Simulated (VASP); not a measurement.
Set up this calculation in VASP 6.6.1, as the native input.

```yaml
Task: single point
Functional: LDA
Potentials_or_basis: VASP PAW LDA potentials, release 64 (Al, N)
Cutoff: 600 eV
k_mesh: 6 × 6 × 4
Occupations: gaussian, width 0.1 eV
Spin: no spin polarisation
Dipole_correction: no
Further_INCAR_settings: ALGO = Normal; EDIFF = 1e-06; NBANDS = 16
```

The structure of AlN lies in POSCAR:

```
AlN
1.0
    3.1285881400      0.0000000000      0.0000000000
   -1.5642940700      2.7094368000      0.0000000000
    0.0000000000      0.0000000000      5.0169550000
Al N
2 2
Direct
    0.6666666700      0.3333333300      0.4992870000
    0.3333333300      0.6666666700      0.9992870000
    0.6666666700      0.3333333300      0.8807130000
    0.3333333300      0.6666666700      0.3807130000
```

These files were run (other wordings do the same):

INCAR

```
SYSTEM = AlN
ALGO     = Normal         ! electronic algorithm
EDIFF    = 1E-6           ! SCF threshold, eV
ENCUT    = 600            ! plane-wave cutoff, eV
GGA_COMPAT= .FALSE.      
ISIF     = 2              ! what is computed and relaxed
ISMEAR   = 0              ! smearing method
LASPH    = .TRUE.         ! aspherical terms in the spheres
LCHARG   = .FALSE.        ! write CHGCAR
LREAL    = .FALSE.        ! projectors in reciprocal space
LWAVE    = .FALSE.        ! write WAVECAR
NBANDS   = 16             ! bands
NELM     = 120            ! most SCF steps
PREC     = Accurate       ! precision mode
SIGMA    = 0.1            ! smearing width, eV
```

KPOINTS

```
k-points
0
G
  6 6 4
  0 0 0
```

Potentials or basis: VASP PAW LDA potentials, release 64 (Al, N).

Launch:

```console
$ cat potpaw_LDA.64/Al/POTCAR potpaw_LDA.64/N/POTCAR > POTCAR
$ mpirun -np 1 vasp_std > vasp.out
```

It gave:

The pressure is -7.5 GPa. The band gap on the k mesh is 4.08 eV.

Caveat: the cell stands under tension.

Wall time 21 s on 1 thread of Intel(R) Xeon(R) Processor (Emerald Rapids), with other jobs on the host, peak memory 0.15 GiB.
